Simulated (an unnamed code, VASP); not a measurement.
## InP in VASP and in the unnamed code

File INCAR:

```
ALGO = Normal
DIPOL = 0.5 0.5 0.500
EDIFF = 1E-7
EDIFFG = -0.01
ENCUT = 520
GGA = PE
IBRION = 2
IDIPOL = 3
ISIF = 2
ISMEAR = -1
LASPH = T
LCHARG = F
LDIPOL = T
LREAL = F
LWAVE = F
NELM = 100
NSW = 32
PREC = Accurate
SIGMA = 0.02
```

The input KPOINTS:

```
k-points
0
Gamma
  6 5 1
```

POSCAR

```
InP
1.0
    4.2139839875      0.0000000000      0.0000000000
    0.0000000000      5.9594733068      0.0000000000
    0.0000000000      0.0000000000     18.1070000000
In P
2 2
Direct
    0.0000000000      0.8387056235      0.4819132751
    0.5000000000      0.3386898689      0.5180837865
    0.5000000000      0.6613020519      0.4289286219
    0.0000000000      0.1613024556      0.5710743165
```

Input for the unnamed code:

```yaml
crystal:
  lattice:
    - [4.2139839875, 0.0, 0.0]
    - [0.0, 5.9594733068, 0.0]
    - [0.0, 0.0, 18.107]
  atoms:
    - { symbol: In, position: [0.0, 0.8387056235, 0.4819132751] }
    - { symbol: P, position: [0.5, 0.6613020519, 0.4289286219] }
    - { symbol: In, position: [0.5, 0.3386898689, 0.5180837865] }
    - { symbol: P, position: [0.0, 0.1613024556, 0.5710743165] }
kpoints:
  mp_grid: { grid: [6, 5, 1] }
scf:
  occupations: { method: fermi_dirac, width: 0.02 }
hamiltonian:
  xc: pbe
  pseudopotentials: { kind: all_electron, lapw: { basis_error: 0.001 } }
output:
  forces: true
  stress: true
  eigenvalues: true
relax:
  f_tol: 0.01
  max_steps: 12
efield:
  axis: 3
  amplitude: 0
  dipole_correction: true
```

Alike in both runs: task relaxation of the atoms; functional PBE; k mesh 6 × 5 × 1; occupations fermi-dirac, width 0.02 eV; no spin polarisation.

|  | VASP | unnamed code |
| --- | --- | --- |
| version | VASP 6.6.1 | unnamed code |
| potentials or method | VASP PAW PBE potentials, release 64 (In_d, P), cutoff 520 eV | all-electron LAPW, scalar-relativistic |

|  | VASP | unnamed code | unnamed code less VASP |
| --- | --- | --- | --- |
| gap on the k mesh at the Fermi level, each at its own relaxed structure (eV) | 1.83 | 1.83 | +0.002 |

The unnamed code ran all-electron here, and VASP with PAW potentials.

Noted on VASP's run: the relaxation stopped at its first step, so nothing moved.

Run times:

- unnamed code: 83 s of wall time on 1 thread of an Intel Xeon 6975P-C (Granite Rapids), started by `dft run input.yaml --threads 1 --pin off --max-ram 3584MiB --backend cpu --events-out ev --progress --plain --runs-dir out`.

Each run was timed once on a shared host, so it is rough. The unnamed code's time covers its whole relaxation, of 2 steps. The unnamed code was a development build. These times show the scale of the cost.
